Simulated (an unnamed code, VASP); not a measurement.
**Two plane-wave programs on SiSb2**

The input INCAR:

```
PREC = Accurate ; ENCUT = 600
EDIFF = 1E-6 ; ISMEAR = 0
SIGMA = 0.1 ; LREAL = F
LASPH = T ; NELM = 60
ALGO = Normal ; ISIF = 3
LWAVE = F ; LCHARG = F
GGA = PE ; IBRION = 2
NSW = 90 ; EDIFFG = -0.04
```

KPOINTS

```
Automatic mesh
0
Gamma
  4 4 4
```

Contents of POSCAR:

```
SiSb2
1.0
    0.0000000000      3.2575242062      3.2575242062
    3.2575242062      0.0000000000      3.2575242062
    3.2575242062      3.2575242062      0.0000000000
Si Sb
1 2
Direct
    0.0000000000      0.0000000000      0.0000000000
    0.2500000000      0.2500000000      0.2500000000
    0.7500000000      0.7500000000      0.7500000000
```

Input for the unnamed code:

```yaml
crystal:
  lattice:
    - [0.0, 3.2575242062, 3.2575242062]
    - [3.2575242062, 0.0, 3.2575242062]
    - [3.2575242062, 3.2575242062, 0.0]
  atoms:
    - { symbol: Si, position: [0.0, 0.0, 0.0] }
    - { symbol: Sb, position: [0.25, 0.25, 0.25] }
    - { symbol: Sb, position: [0.75, 0.75, 0.75] }
basis:
  ecutwfc: 420
kpoints:
  mp_grid: { grid: [4, 4, 4] }
hamiltonian:
  xc: pbe
scf:
  occupations: { method: gaussian, width: 0.1 }
  lower_state_search: "off"
output:
  forces: true
  stress: true
  eigenvalues: true
relax:
  adjacent_minimum: "off"
  f_tol: 0.04
  max_steps: 70
  cell: { stress_tol: 0.4 }
```

Alike in both runs: task relaxation of cell and atoms; functional PBE; k mesh 4 × 4 × 4; occupations gaussian, width 0.1 eV; no spin polarisation.

|  | VASP | unnamed code |
| --- | --- | --- |
| version | VASP 6.6.1 | unnamed code |
| potentials or method | VASP PAW PBE potentials, release 64 (Si, Sb), cutoff 600 eV | scalar-relativistic, plane waves, PAW |
| valence electrons in the cell | 14 | 34 |

The unnamed code gave:

| Property | Result |
| --- | --- |
| gap on the k mesh at the Fermi level, each at its own relaxed structure (eV) | none |
| relaxed volume (Å³/atom) | 26.58 |
| relaxed length of the cell vector where the two differ most in proportion (Å) | 4.831 |

Problem. Which values does VASP return?

Solution. gap on the k mesh at the Fermi level, each at its own relaxed structure (eV): none; relaxed volume (Å³/atom): 26.59; relaxed length of the cell vector where the two differ most in proportion (Å): 4.832.

A gap of «none» marks a metal or a gap that the smearing closes. VASP's potentials hold 14 valence electrons a cell and the unnamed code's 34, so a difference there can come from the potentials and not from the codes.

The k mesh is coarse, so the values compare programs but aren't converged. Neither program's run includes spin-orbit coupling. Noted on VASP's run: the volume moved by over 15 %.

Run times:

- unnamed code: 2.4 s of wall time on 1 thread of an Intel Xeon 6975P-C (Granite Rapids), started by `dft run input.yaml --threads 1 --pin off --max-ram 2560MiB --backend cpu --events-out ev --progress --plain --runs-dir out`.

Each run was timed once on a shared host, so it is rough. The unnamed code's time covers its whole relaxation, of 3 steps. The unnamed code was a development build.
